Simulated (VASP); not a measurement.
Input of a VASP 6.6.1 run:

POSCAR

```
AgCl
1.0
    3.3955880235      0.0000000000      0.0000000000
    0.0000000000      3.3955880235      0.0000000000
    0.0000000000      0.0000000000      3.3955880235
Ag Cl
1 1
Direct
    0.0000000000      0.0000000000      0.0000000000
    0.5000000000      0.5000000000      0.5000000000
```

INCAR.step1

```
PREC = Accurate ; ENCUT = 520
ISMEAR = -1 ; SIGMA = 0.02
LREAL = False ; LASPH = True
NELM = 60 ; NBANDS = 16
GGA = PE ; ALGO = Normal
EDIFF = 1E-4 ; LWAVE = True
LCHARG = False
```

Contents of INCAR.step2:

```
PREC = Accurate ; ENCUT = 520
EDIFF = 1E-6 ; ISMEAR = -1
SIGMA = 0.02 ; LREAL = False
LASPH = True ; NELM = 60
ALGO = Normal ; ISIF = 2
LWAVE = False ; LCHARG = True
METAGGA = R2SCAN ; LMIXTAU = True
LELF = True ; LVHAR = True
NBANDS = 16 ; ISTART = 1
```

KPOINTS

```
Automatic mesh
0
Gamma
  6 6 6
```

Potentials or basis: VASP PAW PBE potentials, release 64 (Ag, Cl).

Launch:

```bash
$ cat potpaw_PBE.64/Ag/POTCAR potpaw_PBE.64/Cl/POTCAR > POTCAR
$ cp INCAR.step1 INCAR
$ mpirun -np 1 vasp_std > vasp.out
$ cp INCAR.step2 INCAR
$ mpirun -np 1 vasp_std > vasp.out
```

(1) Predict the band gap on the k mesh.

(2) Predict the pressure.

Answers

(1) 1.19 eV (least direct gap 2.86 eV).

(2) -0.1 GPa.

Caveat: the structure was generated, so it needn't be the stable form of AgCl; the PAW data sets were made with another functional, which shifts forces and pressure a little.

The r2SCAN single point behind this (2 atoms in its input) took 51 s of wall time on one MPI rank of AMD EPYC 9755. The host was shared with other jobs, which can slow a run.
